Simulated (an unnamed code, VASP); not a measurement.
One calculation of ZnS, two programs

```
CELL_PARAMETERS angstrom
0.00000 2.68500 2.68500
2.68500 0.00000 2.68500
2.68500 2.68500 0.00000
ATOMIC_POSITIONS crystal
Zn 0.00000 0.00000 0.00000
S 0.25000 0.25000 0.25000
```

Alike in both runs: task single point; functional LDA; k mesh 6 × 6 × 6; occupations gaussian, width 0.1 eV; no spin polarisation.

|  | VASP | unnamed code |
| --- | --- | --- |
| version | VASP 6.6.1 | unnamed code |
| potentials or method | VASP PAW LDA potentials, release 64 (Zn, S), cutoff 500 eV | scalar-relativistic, plane waves, PAW |
| valence electrons in the cell | 18 | 18 |

VASP gave:

```
gap on the k mesh at the Fermi level (eV) : 1.97
least direct gap on the mesh (eV)         : 1.97
pressure (GPa)                            : -3.0
```

Problem. Which values does the unnamed code return?

Solution. gap on the k mesh at the Fermi level (eV): 1.93; least direct gap on the mesh (eV): 1.93; pressure (GPa): -3.2.

LDA's correlation is that of Perdew and Zunger in VASP and of Perdew and Wang (1992) in the unnamed code.

Cost of the runs:

- unnamed code: 0.42 s of wall time on 4 threads of an Intel Xeon Platinum 8488C (Sapphire Rapids), started by `dft run input.yaml --threads 4 --pin off --max-ram 10240MiB --backend cpu --events-out ev --progress --plain --runs-dir out`.

Each time is that of a single run on a shared host, so it is rough. A run may also have computed things that aren't shown. The unnamed code was a development build.
